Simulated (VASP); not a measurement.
Wanted: the native input for a VASP 6.6.1 run.

```
Task                   : single point
Functional             : PBE
Potentials or basis    : VASP PAW PBE potentials, release 64 (C, Hf_pv)
Cutoff                 : 600 eV
k mesh                 : 12 × 12 × 12
Occupations            : fermi-dirac, width 0.1 eV
Spin                   : no spin polarisation
Dipole correction      : no
Further INCAR settings : ALGO = Normal; EDIFF = 1e-06; NBANDS = 14
```

The structure of HfC lies in POSCAR:

```
HfC
1.0
    0.0000000000      2.4129290000      2.4129290000
    2.4129290000      0.0000000000      2.4129290000
    2.4129290000      2.4129290000      0.0000000000
C Hf
1 1
Direct
    0.0000000000      0.0000000000      0.0000000000
    0.5000000000      0.5000000000      0.5000000000
```

One way to write it, as run:

INCAR

```
PREC     = Accurate       # precision mode
ENCUT    = 600            # plane-wave cutoff, eV
EDIFF    = 1E-6           # SCF threshold, eV
ISMEAR   = -1             # smearing method
SIGMA    = 0.1            # smearing width, eV
LREAL    = False          # projectors in reciprocal space
LASPH    = True           # aspherical terms in the spheres
NELM     = 120            # most SCF steps
ALGO     = Normal         # electronic algorithm
ISIF     = 2              # what is computed and relaxed
LWAVE    = False          # write WAVECAR
LCHARG   = False          # write CHGCAR
GGA      = PE             # functional
NBANDS   = 14             # bands
GGA_COMPAT= False
```

KPOINTS

```
Automatic mesh
0
Gamma
  12 12 12
```

Potentials or basis: VASP PAW PBE potentials, release 64 (C, Hf_pv).

The run is started by

```bash
$ cat potpaw_PBE.64/C/POTCAR potpaw_PBE.64/Hf_pv/POTCAR > POTCAR
$ mpirun -np 1 vasp_std > vasp.out
```

It gave:

```json
{
  "Pressure": "-21.7 GPa",
  "Band gap on the k mesh": "zero (bands 7 and 8 overlap by 1.32 eV)"
}
```

Caveat: the cell stands under tension; spin-orbit coupling is left out, which moves the levels of the heavy elements.

It took 30 s on 1 thread of Intel Xeon 8481C (shared host), peak memory 0.18 GiB.
